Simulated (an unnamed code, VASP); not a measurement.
One calculation of SbO5, two programs

```
Sb O
1.0
     2.55989    0.00000    0.00000
    -1.27994    2.21693    0.00000
     0.00000    0.00000   12.44296
Sb O
1 5
Direct
  0.00000 0.00000 0.00000
  0.66667 0.33333 0.83533
  0.00000 0.00000 0.66764
  0.66667 0.33333 0.50000
  0.00000 0.00000 0.33236
  0.66667 0.33333 0.16467
```

Change from the starting cell: species swapped into the MgCd5 type (P-6m2, No. 187).

Alike in both runs: task relaxation of cell and atoms; functional PBE; k mesh 6 × 6 × 2; occupations gaussian, width 0.1 eV; no spin polarisation.

|  | VASP | unnamed code |
| --- | --- | --- |
| version | VASP 6.6.1 | unnamed code |
| potentials or method | VASP PAW PBE potentials, release 64 (Sb, O), cutoff 600 eV | scalar-relativistic, plane waves, PAW |
| valence electrons in the cell | 35 | 45 |

```csv
,VASP,unnamed code,unnamed code less VASP
"gap on the k mesh at the Fermi level, each at its own relaxed structure (eV)",none,none,-
relaxed volume (Å³/atom),14.68,16.10,+1.424
relaxed cell length with the largest relative difference (Å),9.775,10.148,+0.3729
```

A gap of «none» marks a metal or a gap that the smearing closes. One of these differences is far larger than is usual between the two programs; its cause wasn't traced. VASP's potentials hold 35 valence electrons a cell and the unnamed code's 45, so a difference there can come from the potentials and not from the codes.

The k mesh is coarse, so the values compare programs but aren't converged. Spin-orbit coupling is off throughout. Noted on VASP's run: the volume moved by over 15 %.

Time and hardware:

- unnamed code: 107 s of wall time on 1 thread of an Arm Neoverse V1, started by `dft run input.yaml --threads 1 --pin off --max-ram 2560MiB --backend cpu --events-out ev --progress --plain --runs-dir out`.

Each time is that of a single run on a shared host, so it is rough. The unnamed code's time covers its whole relaxation, of 29 steps. The unnamed code was a development build.
